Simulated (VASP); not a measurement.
A run of VASP 6.6.1 is set up as follows.

POSCAR

```
BP
1.0
    0.0170123676      2.2683156840      2.2683156840
    2.2683156840      0.0170123676      2.2683156840
    2.2853280516      2.2853280516      0.0000000000
B P
1 1
Direct
    0.0005778861      0.0005778861     -0.0005778861
    0.2494221139      0.2494221139      0.2505778861
```

File INCAR.step1:

```
SYSTEM = BP
PREC = Accurate ; ENCUT = 520
ISMEAR = 0 ; SIGMA = 0.01
LREAL = .False. ; LASPH = .True.
NELM = 60 ; NBANDS = 11
GGA = PE ; ALGO = Normal
EDIFF = 1E-4 ; LWAVE = .True.
LCHARG = .False.
```

The input INCAR.step2:

```
SYSTEM = BP
PREC = Accurate ; ENCUT = 520
EDIFF = 1E-7 ; ISMEAR = 0
SIGMA = 0.01 ; LREAL = .False.
LASPH = .True. ; NELM = 60
ALGO = Normal ; ISIF = 2
LWAVE = .False. ; LCHARG = .False.
METAGGA = R2SCAN ; LMIXTAU = .True.
NBANDS = 11 ; ISTART = 1
```

The input KPOINTS:

```
Automatic mesh
0
Gamma
  10 10 10
  0 0 0
```

Potentials or basis: VASP PAW PBE potentials, release 64 (B, P).

The run is started by

```sh
$ cat potpaw_PBE.64/B/POTCAR potpaw_PBE.64/P/POTCAR > POTCAR
$ cp INCAR.step1 INCAR
$ mpirun -np 1 vasp_std > vasp.out
$ cp INCAR.step2 INCAR
$ mpirun -np 1 vasp_std > vasp.out
```

Problem. Estimate the band gap on the k mesh.

Solution. 1.36 eV (least direct gap 3.45 eV).

Problem. What does it give for the pressure?

Solution. -0.5 GPa.

Stress tensor (GPa, compression positive):
```
-0.47 -2.97  0.00
-2.97 -0.47  0.00
 0.00  0.00 -0.52
```

Caveat: the cell differs from its parent crystal (shear xy strain +1.5%); the PAW data sets were made with another functional, which shifts forces and pressure a little. A k mesh can miss the band edges.

The r2SCAN single point behind this (2 atoms in its input) took 43 s (wall time) on one MPI rank of Intel Xeon 6975P-C (Granite Rapids). The host was shared with other jobs.
